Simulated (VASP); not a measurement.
A run of VASP 6.6.1 is set up as follows.

File INCAR:

```
ALGO = Normal ; EDIFF = 1E-6
ENCUT = 500 ; GGA = CA
GGA_COMPAT = False ; ISIF = 2
ISMEAR = -1 ; LASPH = True
LCHARG = False ; LREAL = False
LWAVE = False ; NBANDS = 12
NELM = 120 ; PREC = Accurate
SIGMA = 0.1
```

File KPOINTS:

```
k-points
0
Gamma
  23 23 23
```

File POSCAR:

```
Cr
1.0
   -1.3942485114      1.3942485114      1.3942485114
    1.3942485114     -1.3942485114      1.3942485114
    1.3942485114      1.3942485114     -1.3942485114
Cr
1
Direct
    0.0000000000      0.0000000000      0.0000000000
```

Potentials or basis: VASP PAW LDA potentials, release 64 (Cr_pv).

The run is started by

```sh
$ cat potpaw_LDA.64/Cr_pv/POTCAR > POTCAR
$ mpirun -np 1 vasp_std > vasp.out
```

Question: Estimate the band gap on the k mesh.

Answer: Zero (bands 6 and 7 overlap by 3.64 eV).

Question: What does it give for the pressure?

Answer: 0.0 GPa.

Caveat: the run has no spin polarisation. Spin polarisation is off, so any magnetic state and its effect on volume and gap are missing.

Cost: the LDA single point behind this took 54 s on one MPI rank of AMD EPYC 7R13. The host was shared, so the time is rough.
